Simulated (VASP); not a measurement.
Set up this calculation in VASP 6.6.1, as the native input.

| Property | Result |
| --- | --- |
| Task | single point |
| Functional | PBE |
| Potentials or basis | VASP PAW PBE potentials, release 64 (Mo_sv, Cl) |
| Cutoff | 500 eV |
| k mesh | 6 × 6 × 3 |
| Occupations | gaussian, width 0.2 eV |
| Spin | collinear spin |
| Starting moments | [1.0, 1.0, 0.0] μB |
| Dipole correction | no |
| Further INCAR settings | ALGO = Normal; EDIFF = 1e-06; NBANDS = 28 |

The structure of Mo2Cl lies in POSCAR:

```
Mo2Cl
1.0
    2.9925719898      0.0000000000      0.0000000000
   -1.4962859949      2.5916433658      0.0000000000
    0.0000000000      0.0000000000      6.3699418267
Mo Cl
2 1
Direct
    0.3333333333      0.6666666667      0.3214744051
    0.3333333333      0.6666666667      0.6785255949
    0.6666666667      0.3333333333      0.0000000000
```

The cell was generated, and may not be a known phase.

These files were run (other wordings do the same):

INCAR

```
SYSTEM = Mo2Cl
PREC = Accurate
ENCUT = 500
EDIFF = 1E-6
ISMEAR = 0
SIGMA = 0.2
LREAL = .False.
LASPH = .True.
NELM = 200
ALGO = Normal
ISIF = 2
LWAVE = .False.
LCHARG = .True.
ISPIN = 2
MAGMOM = 1 1 0
LORBIT = 11
LMAXMIX = 4
GGA = PE
LELF = .True.
LVHAR = .True.
NBANDS = 28
GGA_COMPAT = .False.
```

KPOINTS

```
regular mesh
0
Gamma
  6 6 3
  0 0 0
```

Potentials or basis: VASP PAW PBE potentials, release 64 (Mo_sv, Cl).

The run is started by

```sh
$ cat potpaw_PBE.64/Mo_sv/POTCAR potpaw_PBE.64/Cl/POTCAR > POTCAR
$ mpirun -np 1 vasp_std > vasp.out
```

It gave:

| Item | Value |
| --- | --- |
| Pressure | 0.6 GPa |
| Largest force | 0.031 eV/Å |
| Net moment | 0.00 μB per cell |
| Valence electrons inside the program's atomic spheres | Mo 12.52; Cl 5.09 |

Caveat: the k points lie up to 0.40 Å⁻¹ apart.

Wall time 32 s on 1 thread of Intel(R) Xeon(R) Processor (Emerald Rapids), with other jobs on the host, peak memory 0.2 GiB.
